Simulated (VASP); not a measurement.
A run of VASP 6.6.1:

File INCAR:

```
SYSTEM = TiN
  ALGO = Normal
  EDIFF = 1E-6
  ENCUT = 600
  GGA = PE
  GGA_COMPAT = .False.
  ISIF = 2
  ISMEAR = 0
  IVDW = 12
  LASPH = .True.
  LCHARG = .False.
  LREAL = .False.
  LWAVE = .False.
  NBANDS = 16
  NELM = 120
  PREC = Accurate
  SIGMA = 0.1
```

The input KPOINTS:

```
k-points
0
Gamma
  8 8 8
  0 0 0
```

Contents of POSCAR:

```
TiN
1.0
    0.0000000000      2.1190000000      2.1190000000
    2.1190000000      0.0000000000      2.1190000000
    2.1190000000      2.1190000000      0.0000000000
Ti N
1 1
Direct
    0.0000000000      0.0000000000      0.0000000000
    0.5000000000      0.5000000000      0.5000000000
```

Potentials or basis: VASP PAW PBE potentials, release 64 (Ti_sv, N).

Launch:

```console
$ cat potpaw_PBE.64/Ti_sv/POTCAR potpaw_PBE.64/N/POTCAR > POTCAR
$ mpirun -np 1 vasp_std > vasp.out
```

Hardware: 1 thread of Intel Xeon 8481C, with other jobs on the host.

**Question.** Estimate the wall time of this run.

**Answer.** Wall time 10 s on 1 thread of Intel Xeon 8481C (shared host), peak memory 0.15 GiB. Counts: scf iterations 15, k points 29.
